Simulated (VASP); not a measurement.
## Ta6H: single point with PBE

System: Ta6H, a slab with vacuum.

```xyz
7
Lattice="4.6937 0.0000 0.0000 -2.3469 4.0649 0.0000 0.0000 0.0000 19.9882" Properties=species:S:1:pos:R:3 pbc="T T T"
Ta    2.3469    1.3550    4.0000
Ta    0.0000    2.7099    4.9581
Ta    0.0000    0.0000    5.9162
Ta    2.3469    1.3550    6.7997
Ta    0.0000    2.7099    7.6349
Ta    0.0000    0.0000    8.4882
H     2.6076    0.9033    8.6917
```

* Program: VASP 6.6.1
* Task: single point
* Functional: PBE
* Potentials or basis: VASP PAW PBE potentials, release 64 (Ta_pv, H)
* Cutoff: 520 eV
* k mesh: 6 × 6 × 1
* Occupations: gaussian, width 0.1 eV
* Spin: no spin polarisation

| Item | Value |
| --- | --- |
| Largest force | 1.970 eV/Å |
| Band gap on the k mesh | zero (an odd number of electrons rules out a gap without spin polarisation) |

Forces on the atoms (eV/Å):
```
Ta   0.009 -0.077  1.632
Ta   0.017 -0.084 -0.120
Ta   0.012 -0.024 -1.970
Ta  -0.086  0.302  0.197
Ta   0.170  0.274  0.290
Ta  -0.412  0.560 -0.027
H    0.291 -0.951 -0.003
```

Levels at points of the mesh, in eV from the Fermi level:
| k point | band 30 | band 31 | band 32 | band 33 | band 34 | band 35 | band 36 | band 37 |
| --- | --- | --- | --- | --- | --- | --- | --- | --- |
| (0.00, 0.00, 0.00) | -1.17 | -1.04 | -0.44 | -0.41 | -0.07 | 0.12 | 0.22 | 0.23 |
| (0.50, 0.00, 0.00) | -1.02 | -0.98 | -0.70 | -0.31 | -0.01 | 0.21 | 0.79 | 0.82 |
| (0.00, 0.50, 0.00) | -0.99 | -0.97 | -0.62 | -0.30 | 0.07 | 0.22 | 0.81 | 0.92 |
| (0.50, 0.50, 0.00) | -1.01 | -0.97 | -0.83 | -0.28 | -0.06 | 0.20 | 0.80 | 0.81 |

Wall time 22 min on 1 thread of Intel(R) Xeon(R) Platinum 8175M CPU @ 2.50GHz (Skylake/Cascade Lake), with other jobs on the host, peak memory 0.6 GiB.

Caveat: spin-orbit coupling is left out, which moves the levels of the heavy elements.
